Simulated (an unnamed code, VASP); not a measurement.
**Two plane-wave programs on CuSi3**

```
Si Cu
1.0
    -1.86213    1.86213    4.15956
     1.86213   -1.86213    4.15956
     1.86213    1.86213   -4.15956
Si Cu
3 1
Direct
  0.50000 0.50000 0.00000
  0.25000 0.75000 0.50000
  0.75000 0.25000 0.50000
  0.00000 0.00000 0.00000
```

Alike in both runs: task single point; functional PBE; k mesh 6 × 6 × 6; occupations gaussian, width 0.1 eV; no spin polarisation.

|  | VASP | unnamed code |
| --- | --- | --- |
| version | VASP 6.6.1 | unnamed code |
| potentials or method | VASP PAW PBE potentials, release 64 (Si, Cu) | scalar-relativistic, plane waves, PAW |
| plane-wave cutoff (eV) | 520 | 420 |
| valence electrons in the cell | 23 | 31 |

The unnamed code gave:

```
gap on the k mesh at the Fermi level (eV)                     : none
pressure (GPa)                                                : -2.3
traceless stress, the component that is largest in VASP (GPa) : -1.27
```

Problem. What did VASP give for the same quantities?

Solution. gap on the k mesh at the Fermi level (eV): none; pressure (GPa): -2.3; traceless stress, the component that is largest in VASP (GPa): -1.28.

A gap of «none» marks a metal or a gap that the smearing closes. With one functional, cell and mesh, what is left measures potentials, basis and numerics. VASP's potentials hold 23 valence electrons a cell and the unnamed code's 31, so a difference there can come from the potentials and not from the codes.

The k mesh is coarse, so the values compare programs but aren't converged.
